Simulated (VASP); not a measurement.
The system is TiO.

```
CELL_PARAMETERS angstrom
0.00000 2.46929 2.46929
2.46929 0.00000 2.46929
2.46929 2.46929 0.00000
ATOMIC_POSITIONS crystal
Ti 0.00000 0.00000 0.00000
O 0.25000 0.25000 0.25000
```

Base run:

| Item | Value |
| --- | --- |
| Program | VASP 6.6.1 |
| Functional | LDA |
| Potentials or basis | VASP PAW LDA potentials, release 64 (Ti_sv, O) |
| Cutoff | 600 eV |
| k mesh | 9 × 9 × 9 |
| Occupations | fermi-dirac, width 0.05 eV |
| Spin | no spin polarisation |
| Hubbard terms | Ti d U = 2.0 eV |

Its results: band gap on the k mesh zero (bands 9 and 10 overlap by 0.33 eV); pressure -27.4 GPa.

Q: The run is repeated on the same cell with these changes: hubbard terms from Ti d U = 2.0 eV to Ti d U = 1.0 eV. What comes out?

A: Band gap on the k mesh zero (bands 9 and 10 overlap by 0.40 eV); pressure -28.4 GPa.

Caveats: the cell stands under tension; U without spin polarisation on a metal has little footing.

Of two timed runs behind this (LDA+U single point; inputs of 2 atoms), the shorter needed 13 s of wall time and the longer 15 s, on one MPI rank of Intel Xeon (Emerald Rapids) or Intel Xeon 8481C. Launch command: `mpirun -np 1 vasp_std > vasp.out`. The hosts were shared with other jobs, which can slow a run.
